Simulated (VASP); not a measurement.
Ti14PtN16 (a cell with a defect), 31 atoms in the cell. The cell holds a defect, 31 atoms: a = 7.356 Å, b = 7.356 Å, c = 7.356 Å, α = 109.47°, β = 109.47°, γ = 109.47°. 

```yaml
Program: VASP 6.6.1
Task: single point
Functional: PBEsol
Potentials_or_basis: VASP PAW PBE potentials, release 64 (Pt, Ti_sv, N)
Cutoff: 520 eV
k_mesh: 3 × 3 × 3
Occupations: methfessel-paxton, width 0.1 eV
Spin: no spin polarisation
Dipole_correction: no
Further_INCAR_settings: LREAL = Auto; ALGO = Normal; EDIFF = 1e-06; NBANDS = 150
```

Potentials or basis: VASP PAW PBE potentials, release 64 (Pt, Ti_sv, N).

Launch:

```bash
$ cat potpaw_PBE.64/Pt/POTCAR potpaw_PBE.64/Ti_sv/POTCAR potpaw_PBE.64/N/POTCAR > POTCAR
$ mpirun -np 1 vasp_std > vasp.out
```

Hardware: 1 thread of Intel Xeon 8259CL, on a shared host.

Question: How long does it take, and how much memory?

Answer: It took 65 min on 1 thread of Intel Xeon 8259CL, on a shared host, peak memory 0.69 GiB. Counts: scf iterations 21, k points 14.
